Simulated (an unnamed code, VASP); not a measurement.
# One calculation of Rh, two programs

```
CELL_PARAMETERS angstrom
1.43653 0.82938 1.85503
-1.43653 0.82938 1.85503
0.00000 -1.65876 1.85503
ATOMIC_POSITIONS crystal
Rh 0.00000 0.00000 0.00000
```

Alike in both runs: task single point; functional PBEsol; k mesh 9 × 9 × 9; occupations gaussian, width 0.1 eV; no spin polarisation.

|  | VASP | unnamed code |
| --- | --- | --- |
| version | VASP 6.6.1 | unnamed code |
| potentials or method | VASP PAW PBE potentials, release 64 (Rh_pv), cutoff 500 eV | scalar-relativistic, plane waves, PAW |
| valence electrons in the cell | 15 | 17 |

The unnamed code gave:

- gap on the k mesh at the Fermi level (eV): none
- pressure (GPa): 24.9
- traceless stress, the component that is largest in VASP (GPa): 54.32

Problem. Which values does VASP return?

Solution. gap on the k mesh at the Fermi level (eV): none; pressure (GPa): 24.9; traceless stress, the component that is largest in VASP (GPa): 54.28.

VASP's potentials were made for PBE, not for PBEsol. A gap of «none» marks a metal or a gap that the smearing closes. VASP's potentials hold 15 valence electrons a cell and the unnamed code's 17, so a difference there can come from the potentials and not from the codes.
